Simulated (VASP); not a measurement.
# H2Ir12O: single point with PBE+D3(BJ)

System: H2Ir12O, a slab with vacuum.

```
CELL_PARAMETERS angstrom
5.43132 0.00000 0.00000
-2.71566 4.70366 0.00000
0.00000 0.00000 23.34725
ATOMIC_POSITIONS crystal
Ir 0.33333 0.16667 0.34265
Ir 0.33333 0.66667 0.34265
Ir 0.83333 0.16667 0.34265
Ir 0.83333 0.66667 0.34265
Ir 0.66613 0.33238 0.43576
Ir 0.66638 0.83397 0.43580
Ir 0.16635 0.33304 0.43638
Ir 0.16830 0.83394 0.43578
Ir 0.00022 0.49959 0.52855
Ir 0.00003 0.00072 0.52869
Ir 0.49892 0.49935 0.52874
Ir 0.49713 0.99822 0.53060
O 0.53347 0.02497 0.63122
H 0.71074 0.01793 0.63168
H 0.59732 0.22885 0.63282
```

| Quantity | Value |
| --- | --- |
| Program | VASP 6.6.1 |
| Task | single point |
| Functional | PBE |
| Dispersion | D3(BJ) |
| Potentials or basis | VASP PAW PBE potentials, release 64 (Ir, O, H) |
| Cutoff | 520 eV |
| k mesh | 4 × 4 × 1 |
| Occupations | gaussian, width 0.1 eV |
| Spin | no spin polarisation |

```json
{"Largest force": "0.095 eV/Å", "Band gap on the k mesh": "zero (bands 58 and 59 overlap by 1.17 eV)", "Dispersion energy per atom": "-0.405 eV"}
```

Forces on the atoms (eV/Å):
```
Ir   0.029 -0.015 -0.019
Ir   0.013  0.029 -0.039
Ir  -0.039 -0.024 -0.019
Ir  -0.003  0.005 -0.094
Ir  -0.002  0.007 -0.004
Ir   0.003 -0.002  0.004
Ir   0.001 -0.002 -0.007
Ir  -0.004 -0.001  0.012
Ir   0.000  0.012  0.038
Ir   0.003 -0.008  0.036
Ir   0.000  0.011  0.043
Ir   0.001 -0.018  0.048
O   -0.023 -0.025  0.004
H    0.066 -0.031  0.003
H   -0.045  0.064 -0.005
```

Levels at points of the mesh, in eV from the Fermi level:
```
           k point  band 56  band 57  band 58  band 59  band 60  band 61
(0.00, 0.00, 0.00)     0.50     0.66     0.66     0.71     0.89     0.93
(0.50, 0.00, 0.00)    -0.98    -0.54    -0.53    -0.51    -0.39    -0.33
(0.00, 0.50, 0.00)    -0.98    -0.55    -0.53    -0.50    -0.39    -0.33
(0.50, 0.50, 0.00)    -0.98    -0.56    -0.52    -0.50    -0.39    -0.33
```

Wall time 51 min on 1 thread of Intel Xeon 8259CL, on a shared host, peak memory 0.77 GiB.

Caveat: spin-orbit coupling is left out, which moves the levels of the heavy elements.
